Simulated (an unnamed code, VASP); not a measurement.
# Zn2AsP3 in VASP and in the unnamed code

Contents of POSCAR:

```
Zn2AsP3
1.0
   -1.2923094787      2.4601900003      7.4671566742
    1.2923094787     -2.4601900003      7.4671566742
    1.2923094787      2.4601900003     -7.4671566742
Zn As P
2 1 3
Direct
    0.6627779038      0.6627779038      0.0000000000
    0.3372220962      0.3372220962      0.0000000000
    0.0000000000      0.0000000000      0.0000000000
    0.8300909818      0.8300909818      0.0000000000
    0.1699090182      0.1699090182      0.0000000000
    0.5000000000      0.0000000000      0.5000000000
```

File INCAR.step1:

```
SYSTEM = Zn2AsP3
ALGO     = Normal         ! electronic algorithm
EDIFF    = 1E-5           ! SCF threshold, eV
ENCUT    = 550            ! plane-wave cutoff, eV
GGA      = PE             ! functional
GGA_COMPAT= .FALSE.      
ISMEAR   = -1             ! smearing method
KPAR     = 4            
LASPH    = .TRUE.         ! aspherical terms in the spheres
LCHARG   = .FALSE.        ! write CHGCAR
LREAL    = .FALSE.        ! projectors in reciprocal space
LWAVE    = .TRUE.         ! write WAVECAR
NBANDS   = 31             ! bands
NELM     = 120            ! most SCF steps
PREC     = Accurate       ! precision mode
SIGMA    = 0.03           ! smearing width, eV
```

File INCAR.step2:

```
SYSTEM = Zn2AsP3
ALGO     = Normal         ! electronic algorithm
BPARAM   = 11.95        
CPARAM   = 0.0093       
EDIFF    = 1E-6           ! SCF threshold, eV
ENCUT    = 550            ! plane-wave cutoff, eV
GGA_COMPAT= .FALSE.      
ISIF     = 2              ! what is computed and relaxed
ISMEAR   = -1             ! smearing method
ISTART   = 1            
IVDW_NL  = 2            
KPAR     = 4            
LASPH    = .TRUE.         ! aspherical terms in the spheres
LCHARG   = .TRUE.         ! write CHGCAR
LMIXTAU  = .TRUE.       
LREAL    = .FALSE.        ! projectors in reciprocal space
LUSE_VDW = .TRUE.       
LVHAR    = .TRUE.       
LWAVE    = .FALSE.        ! write WAVECAR
METAGGA  = R2SCAN         ! meta-GGA
NBANDS   = 31             ! bands
NELM     = 120            ! most SCF steps
PREC     = Accurate       ! precision mode
SIGMA    = 0.03           ! smearing width, eV
```

Contents of KPOINTS:

```
k-points
0
G
  12 12 12
  0 0 0
```

Input for the unnamed code:

```yaml
crystal:
  lattice:
    - [-1.2923094787, 2.4601900003, 7.4671566742]
    - [1.2923094787, -2.4601900003, 7.4671566742]
    - [1.2923094787, 2.4601900003, -7.4671566742]
  atoms:
    - { symbol: Zn, position: [0.6627779038, 0.6627779038, 0.0] }
    - { symbol: Zn, position: [0.3372220962, 0.3372220962, 0.0] }
    - { symbol: As, position: [0.0, 0.0, 0.0] }
    - { symbol: P, position: [0.8300909818, 0.8300909818, 0.0] }
    - { symbol: P, position: [0.1699090182, 0.1699090182, 0.0] }
    - { symbol: P, position: [0.5, 0.0, 0.5] }
kpoints:
  mp_grid: { grid: [12, 12, 12] }
  band_path:
    path:
      - [0.0, 0.0, 0.0]
      - [0.5, 0.5, -0.5]
      - [0.2574879432, 0.7425120568, -0.2574879432]
      - [-0.2574879432, 0.2574879432, 0.2574879432]
      - [0.277137309, -0.277137309, 0.277137309]
      - [0.722862691, 0.277137309, -0.277137309]
      - [0.0, 0.5, 0.0]
      - [0.25, 0.25, 0.25]
      - [0.5, 0.0, 0.0]
    npoints: 1
hamiltonian:
  xc: r2scan
  dispersion: rvv10
scf:
  occupations: { method: fermi_dirac, width: 0.03 }
  n_extra_bands: 5
output:
  forces: true
  stress: true
  eigenvalues: true
```

Alike in both runs: task single point; functional r2SCAN; dispersion rVV10; k mesh 12 × 12 × 12; occupations fermi-dirac, width 0.03 eV; no spin polarisation.

```csv
,VASP,unnamed code
version,VASP 6.6.1,unnamed code
potentials or method,"VASP PAW PBE potentials, release 64 (Zn, As, P)","plane waves, PAW"
plane-wave cutoff (eV),550,500
valence electrons in the cell,44,54
```

|  | VASP | unnamed code | unnamed code less VASP |
| --- | --- | --- | --- |
| pressure (GPa) | 0.7 | 0.5 | -0.20 |
| traceless stress, the component that is largest in VASP (GPa) | 0.89 | 0.91 | +0.020 |
| rms of the force components (eV/Å) | 0.059 | 0.060 | +0.0016 |

VASP's potentials were made for PBE, not for r2SCAN. Atom by atom the forces differ by 0.003 eV/Å (rms over components). VASP's potentials hold 44 valence electrons a cell and the unnamed code's 54, so a difference there can come from the potentials and not from the codes.

Run times:

- unnamed code: 66 s of wall time on 2 threads of an AMD EPYC 7R13 (Zen 3), started by `dft run input.yaml --threads 2 --pin off --max-ram 29491MiB --backend cpu --events-out ev --progress --plain --runs-dir out`.

Each run was timed once on a shared host, so it is rough. A time includes anything else that the run computed. The unnamed code was a development build.
